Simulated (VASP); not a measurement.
# Sn (Fd-3m) in VASP: a series of runs

Runs on Sn. Level: PBEsol. Tasks: relaxation of volume and atoms at fixed shape, single point.

Everything below comes from runs of VASP 6.6.1. Logs are shortened: lines on timing, memory, paths and dates and some standing lists are left out, and cuts for length are marked.

## Step 1: The cell of the first run

Symmetry: Fd-3m, No. 227, cubic system. The conventional cell has a = 6.467 Å, b = 6.467 Å, c = 6.467 Å, α = 90.00°, β = 90.00°, γ = 90.00°. Sn (site symmetry -43m) has 4 Sn at 2.80 Å within 3.7 Å.

This isn't the form of Sn at room conditions, which is tetragonal (white tin).

## Step 2: Relaxation of volume and atoms at fixed shape, PBEsol

File INCAR:

```
ALGO = Normal ; EDIFF = 1E-7
EDIFFG = -0.03 ; ENCUT = 500
GGA = PS ; GGA_COMPAT = False
IBRION = 2 ; ISIF = 8
ISMEAR = -1 ; LASPH = True
LCHARG = False ; LREAL = False
LWAVE = False ; NELM = 120
NELMIN = 4 ; NSW = 80
PREC = Accurate ; SIGMA = 0.05
```

File KPOINTS:

```
k-points
0
Gamma
  6 6 6
```

File POSCAR:

```
Sn
1.0
    0.0000000000      3.2333428000      3.2333428000
    3.2333428000      0.0000000000      3.2333428000
    3.2333428000      3.2333428000      0.0000000000
Sn
2
Direct
    0.0000000000      0.0000000000      0.0000000000
    0.2500000000      0.2500000000      0.2500000000
```

Potentials or basis: VASP PAW PBE potentials, release 64 (Sn_d).

Launch:

```console
$ cat potpaw_PBE.64/Sn_d/POTCAR > POTCAR
$ mpirun -np 1 vasp_std > vasp.out
```

OUTCAR:

```text
EDIFF = 1E-7
   EDIFFG = -0.03
   ENCUT = 500
   GGA = PS
   IBRION = 2
   ISIF = 8
   ISMEAR = -1
   LASPH = True
   LREAL = False
   NELM = 120
   NELMIN = 4
   NSW = 80
   PREC = Accurate

 ion  position               nearest neighbor table
   1  0.000  0.000  0.000-   2 2.80   2 2.80   2 2.80   2 2.80
   2  0.250  0.250  0.250-   1 2.80   1 2.80   1 2.80   1 2.80

  LATTYP: Found a face centered cubic cell.
 ALAT       =     6.4666856000

  Lattice vectors:

 A1 = (   0.0000000000,   3.2333428000,   3.2333428000)
 A2 = (   3.2333428000,   0.0000000000,   3.2333428000)
 A3 = (   3.2333428000,   3.2333428000,   0.0000000000)

Analysis of symmetry for initial positions (statically):
=====================================================================
 Subroutine PRICEL returns:
 Original cell was already a primitive cell.

 Routine SETGRP: Setting up the symmetry group for a
 face centered cubic supercell.

 Subroutine GETGRP returns: Found 48 space group operations
 (whereof 24 operations were pure point group operations)
 out of a pool of 48 trial point group operations.

The static configuration has the point symmetry T_d .
 The point group associated with its full space group is O_h .

Analysis of symmetry for dynamics (positions and initial velocities):
=====================================================================
 Subroutine PRICEL returns:
 Original cell was already a primitive cell.

 Routine SETGRP: Setting up the symmetry group for a
 face centered cubic supercell.

 Subroutine GETGRP returns: Found 48 space group operations
 (whereof 24 operations were pure point group operations)
 out of a pool of 48 trial point group operations.

The dynamic configuration has the point symmetry T_d .
 The point group associated with its full space group is O_h .

 Subroutine INISYM returns: Found 48 space group operations
 (whereof 24 operations are pure point group operations),
 and found     1 'primitive' translations

----------------------------------------------------------------------------------------

                                     Primitive cell

  volume of cell :      67.6060

  direct lattice vectors                    reciprocal lattice vectors
     0.000000000  3.233342800  3.233342800    -0.154638723  0.154638723  0.154638723
     3.233342800  0.000000000  3.233342800     0.154638723 -0.154638723  0.154638723
     3.233342800  3.233342800  0.000000000     0.154638723  0.154638723 -0.154638723

  length of vectors
[... 63 lines left out ...]
 SYSTEM =  unknown system
   PREC   = accura    normal or accurate (medium, high low for compatibility)
   ISTART =      0    job   : 0-new  1-cont  2-samecut
   ICHARG =      2    charge: 1-file 2-atom 10-const
   ISPIN  =      1    spin polarized calculation?
   LNONCOLLINEAR =      F non collinear calculations
   LSORBIT =      F    spin-orbit coupling
   LASPH  =      T    aspherical Exc in radial PAW
   ENCUT  =  500.0 eV  36.75 Ry    6.06 a.u.   8.34  8.34  8.34*2*pi/ulx,y,z
   NELM   =    120;   NELMIN=  4; NELMDL= -5     # of ELM steps
   EDIFF  = 0.1E-06   stopping-criterion for ELM
   LREAL  =      F    real-space projection
   EDIFFG = -.3E-01   stopping-criterion for IOM
   NSW    =     80    number of steps for IOM
   IBRION =      2    ionic relax: 0-MD 1-quasi-New 2-CG
   NFREE  =      1    steps in history (QN), initial steepest desc. (CG)
   ISIF   =      8    stress and relaxation
   ISYM   =      2    0-nonsym 1-usesym 2-fastsym
   POTIM  = 0.5000    time-step for ionic-motion
   TEBEG  =    0.0;   TEEND  =   0.0 temperature during run
   PSTRESS=    0.0 pullay stress
   NELECT =      28.0000    total number of electrons
   NUPDOWN=      -1.0000    fix difference up-down
   EMIN   =  10.00;   EMAX   =-10.00  energy-range for DOS
   EFERMI =   0.00;   METHOD = LEGACY
   ISMEAR =    -1;   SIGMA  =   0.05  broadening in eV -4-tet -1-fermi 0-gaus
   EFERMI_NEDOS =   21; number of points for ismear=-14 and -15
   IALGO  =     38    algorithm
   IMIX   =      4    mixing-type and parameters
     AMIX     =   0.40;   BMIX     =  1.00
     AMIX_MAG =   1.60;   BMIX_MAG =  1.00
  volume/ion in A,a.u.               =      33.80       228.11
  Fermi-wavevector in a.u.,A,eV,Ry     =   1.220298  2.306028 20.260793  1.489126
  Thomas-Fermi vector in A             =   2.355520
   LORBIT       =      0    0 simple, 1 ext, 2 COOP (PROOUT), +10 PAW based schemes
   GGA     = PS    functional components
   LHFCALC =     F    Hartree Fock is set to
   AEXX    =    0.0000 exact exchange contribution
   IVDW    =     0    specifies the selected vdW correction
   LEPSILON=     F    determine dielectric tensor
   LRPA    =     F    only Hartree local field effects (RPA)
 conjugate gradient relaxation of ions
 non-spin polarized calculation
  energy-cutoff  :      500.00
  volume of cell :       67.61
 maximum number of plane-waves:      1759
 NGX is ok and might be reduce to    36

--------------------------------------- Ionic step        1  -------------------------------------------

 number of electron      28.0000008 magnetization

 Free energy of the ion-electron system (eV)
  ---------------------------------------------------
  ext. energy  EPLUGINS =         0.00000000
  ---------------------------------------------------
  free energy    TOTEN  =        -8.41992726 eV

  energy without entropy =       -8.41786826  energy(sigma->0) =       -8.41889776

------------------------ aborting loop because EDIFF is reached ----------------------------------------

  FORCE on cell =-STRESS in cart. coord.  units (eV):
  Direction    XX          YY          ZZ          XY          YZ          ZX
  --------------------------------------------------------------------------------------
  -------------------------------------------------------------------------------------
  Total        0.6464616      0.6464616      0.6464616      0.0000000      0.0000000     -0.0000000
  in kB       15.3203276     15.3203276     15.3203276      0.0000000      0.0000000     -0.0000000
  external PRESSURE =      15.3203276 kB  Pullay stress =       0.0000000 kB
[... 59 lines left out ...]
--------------------------------------- Ionic step        3  -------------------------------------------

 number of electron      27.9999986 magnetization

 Free energy of the ion-electron system (eV)
  ---------------------------------------------------
  ext. energy  EPLUGINS =         0.00000000
  ---------------------------------------------------
  free energy    TOTEN  =        -8.43072450 eV

  energy without entropy =       -8.42841538  energy(sigma->0) =       -8.42956994

 E-fermi :   5.1386     XC(G=0):  -8.9588

 val. band max:        4.9086178278   @ k =   0.1667   0.0000   0.0000
 cond. band min:       5.1441351058   @ k =   0.5000   0.0000   0.0000
 fundamental gap:      0.2355172780
 Fermi energy:         5.1385927158

 k-point     1 :       0.0000    0.0000    0.0000
  band No.  band energies     occupation
      1     -16.2998      2.00000
      2     -16.2998      2.00000
      3     -16.2998      2.00000
      4     -16.2428      2.00000
      5     -16.2428      2.00000
      6     -15.9497      2.00000
[... 354 lines left out ...]
  FREE ENERGIE OF THE ION-ELECTRON SYSTEM (eV)
  ---------------------------------------------------
  free  energy   TOTEN  =        -8.4307244972 eV

  energy  without entropy=       -8.4284153841  energy(sigma->0) =       -8.42956994

 reached required accuracy - stopping structural energy minimisation
```

It took 51 s on 1 thread of Intel Xeon 8481C, shared host; peak memory 0.21 GiB.

Results:

```
Free energy                           : -8.4307 eV
Relaxed volume                        : 34.97 Å³/atom
Relaxed cell                          : a = 4.625 Å, b = 4.625 Å, c = 4.625 Å, α = 60.00°, β = 60.00°, γ = 60.00°
Space group after relaxing (to 0.1 Å) : Fd-3m (No. 227)
Energy gained by relaxing             : 5.4 meV/atom
Ionic steps                           : 3
Pressure after relaxing               : 0.0 GPa
Band gap on the k mesh                : zero (bands 14 and 15 overlap by 0.19 eV)
```

The path:
```tsv
step	energy change (eV)	largest force (eV/Å)	pressure (GPa)	volume (Å³)
1	0.0000	0.0000	1.53	67.61
2	-0.0094	0.0000	-0.49	70.82
3	-0.0108	0.0000	0.00	69.94
```

Final structure:
```
Sn
1.0
     0.00000    3.27015    3.27015
     3.27015    0.00000    3.27015
     3.27015    3.27015    0.00000
Sn
2
Direct
  0.00000 0.00000 0.00000
  0.25000 0.25000 0.25000
```

Levels at points of the mesh, in eV from the Fermi level:
```csv
k point,band 11,band 12,band 13,band 14,band 15,band 16,band 17,band 18
"(0.00, 0.00, 0.00)",-10.36,-0.74,0.20,0.20,0.20,2.26,2.26,2.26
"(0.50, 0.00, 0.00)",-8.78,-6.12,-0.97,-0.97,0.01,3.31,3.31,5.65
"(0.50, 0.50, 0.00)",-7.34,-7.34,-2.28,-2.28,0.90,0.90,7.67,7.67
```

Caveat: the PAW data sets were made with another functional, which shifts forces and pressure a little; spin-orbit coupling is left out, which moves the levels of the heavy elements. Zero-point motion and thermal expansion aren't in these numbers.

## Step 3: Single point, PBEsol

This run uses another cell than the first one, of 35.01 Å³/atom.

File INCAR:

```
SYSTEM = Sn
PREC     = Accurate       ! precision mode
ENCUT    = 500            ! plane-wave cutoff, eV
EDIFF    = 1E-6           ! SCF threshold, eV
ISMEAR   = -1             ! smearing method
SIGMA    = 0.05           ! smearing width, eV
LREAL    = .False.        ! projectors in reciprocal space
LASPH    = .True.         ! aspherical terms in the spheres
NELM     = 120            ! most SCF steps
ALGO     = Normal         ! electronic algorithm
ISIF     = 2              ! what is computed and relaxed
LWAVE    = .False.        ! write WAVECAR
LCHARG   = .False.        ! write CHGCAR
GGA      = PS             ! functional
NBANDS   = 21             ! bands
GGA_COMPAT= .False.
```

File KPOINTS:

```
Automatic mesh
0
Gamma
  6 6 6
  0 0 0
```

File POSCAR:

```
Sn
1.0
    0.0000000000      3.2714400788      3.2714400788
    3.2714400788      0.0000000000      3.2714400788
    3.2714400788      3.2714400788      0.0000000000
Sn
2
Direct
    0.0000000000      0.0000000000      0.0000000000
    0.2500000000      0.2500000000      0.2500000000
```

Potentials or basis: VASP PAW PBE potentials, release 64 (Sn_d).

Launch:

```console
$ cat potpaw_PBE.64/Sn_d/POTCAR > POTCAR
$ mpirun -np 1 vasp_std > vasp.out
```

OUTCAR:

```text
SYSTEM = Sn
   PREC = Accurate
   ENCUT = 500
   EDIFF = 1E-6
   ISMEAR = -1
   LREAL = .False.
   LASPH = .True.
   NELM = 120
   ISIF = 2
   GGA = PS

 ion  position               nearest neighbor table
   1  0.000  0.000  0.000-   2 2.83   2 2.83   2 2.83   2 2.83
   2  0.250  0.250  0.250-   1 2.83   1 2.83   1 2.83   1 2.83

  LATTYP: Found a face centered cubic cell.
 ALAT       =     6.5428801576

  Lattice vectors:

[... 561 lines left out ...]

------------------------ aborting loop because EDIFF is reached ----------------------------------------

  FORCE on cell =-STRESS in cart. coord.  units (eV):
  Direction    XX          YY          ZZ          XY          YZ          ZX
  --------------------------------------------------------------------------------------
  -------------------------------------------------------------------------------------
  Total       -0.0247575     -0.0247575     -0.0247575      0.0000000      0.0000000     -0.0000000
  in kB       -0.5664605     -0.5664605     -0.5664605      0.0000000      0.0000000     -0.0000000
  external PRESSURE =      -0.5664605 kB  Pullay stress =       0.0000000 kB

 VOLUME and BASIS-vectors are now :
 -----------------------------------------------------------------------------
  energy-cutoff  :      500.00
  volume of cell :       70.02
      direct lattice vectors                 reciprocal lattice vectors
     0.000000000  3.271440079  3.271440079    -0.152837890  0.152837890  0.152837890
     3.271440079  0.000000000  3.271440079     0.152837890 -0.152837890  0.152837890
     3.271440079  3.271440079  0.000000000     0.152837890  0.152837890 -0.152837890

 POSITION                                       TOTAL-FORCE (eV/Angst)
 -----------------------------------------------------------------------------------
      0.00000      0.00000      0.00000        -0.000000     -0.000000     -0.000000
      1.63572      1.63572      1.63572         0.000000      0.000000      0.000000
 -----------------------------------------------------------------------------------
    total drift:                                0.000000      0.000000      0.000000

  FREE ENERGIE OF THE ION-ELECTRON SYSTEM (eV)
  ---------------------------------------------------
  free  energy   TOTEN  =        -8.4313975807 eV

  energy  without entropy=       -8.4290693378  energy(sigma->0) =       -8.43023346
```

Run time: 16 s. Hardware: 1 thread of Intel Xeon 8481C, shared host; peak memory 0.2 GiB.

What came out:

* Free energy: -8.4314 eV
* Pressure: -0.1 GPa
* Band gap on the k mesh: zero (bands 14 and 15 overlap by 0.20 eV)

Caveat: the PAW data sets were made with another functional, which shifts forces and pressure a little; spin-orbit coupling is left out, which moves the levels of the heavy elements.

The gap in the log of VASP goes by the Fermi energy; the results here count the filled bands.